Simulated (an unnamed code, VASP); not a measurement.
**SiO2 in VASP and in the unnamed code**

The input INCAR:

```
PREC = Accurate
ENCUT = 600
EDIFF = 1E-7
ISMEAR = 0
SIGMA = 0.01
LREAL = F
LASPH = T
NELM = 120
ALGO = Normal
ISIF = 3
LWAVE = F
LCHARG = F
GGA = CA
IBRION = 2
NSW = 80
EDIFFG = -0.001
GGA_COMPAT = F
NELMIN = 4
```

KPOINTS

```
regular mesh
0
Gamma
  6 6 6
```

Contents of POSCAR:

```
SiO2
1.0
   -2.5148829811      2.5148829811      3.6880260206
    2.5148829811     -2.5148829811      3.6880260206
    2.5148829811      2.5148829811     -3.6880260206
Si O
2 4
Direct
    0.0000000000      0.0000000000      0.0000000000
    0.7500000000      0.2500000000      0.5000000000
    0.9666511996      0.6250000000      0.8416511996
    0.3750000000      0.2166511996      0.3416511996
    0.7833488004      0.1250000000      0.1583488004
    0.8750000000      0.0333488004      0.6583488004
```

Input for the unnamed code:

```yaml
crystal:
  lattice:
    - [-2.5148829811, 2.5148829811, 3.6880260206]
    - [2.5148829811, -2.5148829811, 3.6880260206]
    - [2.5148829811, 2.5148829811, -3.6880260206]
  atoms:
    - { symbol: Si, position: [0.0, 0.0, 0.0] }
    - { symbol: Si, position: [0.75, 0.25, 0.5] }
    - { symbol: O, position: [0.9666511996, 0.625, 0.8416511996] }
    - { symbol: O, position: [0.375, 0.2166511996, 0.3416511996] }
    - { symbol: O, position: [0.7833488004, 0.125, 0.1583488004] }
    - { symbol: O, position: [0.875, 0.0333488004, 0.6583488004] }
basis:
  ecutwfc: 420
kpoints:
  mp_grid: { grid: [6, 6, 6] }
hamiltonian:
  xc: lda
scf:
  occupations: { method: fixed }
output:
  forces: true
  stress: true
  eigenvalues: true
relax:
  adjacent_minimum: "off"
  f_tol: 0.001
  max_steps: 60
  cell: { stress_tol: 0.01 }
```

Alike in both runs: task relaxation of cell and atoms; functional LDA; k mesh 6 × 6 × 6; no spin polarisation.

```csv
,VASP,unnamed code
version,VASP 6.6.1,unnamed code
potentials or method,"VASP PAW LDA potentials, release 64 (Si, O)","scalar-relativistic, plane waves, PAW"
plane-wave cutoff (eV),600,420
occupations,"gaussian, width 0.01 eV",fixed
valence electrons in the cell,32,32
```

|  | VASP | unnamed code | unnamed code less VASP |
| --- | --- | --- | --- |
| gap on the k mesh at the Fermi level, each at its own relaxed structure (eV) | 5.76 | 5.76 | -0.002 |
| relaxed volume (Å³/atom) | 14.73 | 14.74 | +0.019 |
| relaxed length of the cell vector where the two differ most in proportion (Å) | 5.041 | 5.041 | -0.0002 |

LDA's correlation is that of Perdew and Zunger in VASP and of Perdew and Wang (1992) in the unnamed code.

Time and hardware:

|  | VASP | unnamed code |
| --- | --- | --- |
| wall time | not given | 32 s |
| run on | 1 core | 2 threads |
| processor | virtual AMD Turin | AMD EPYC 7B13 (Zen 3) |
| launch command | `mpirun -np 1 vasp_std > vasp.out` | `dft run input.yaml --threads 2 --pin off --max-ram 7168MiB --backend cpu --events-out ev --progress --plain --runs-dir out` |

Each run was timed once on a host shared with other jobs, which can slow it. The unnamed code's time covers its whole relaxation, of 14 steps. The unnamed code was a development build.
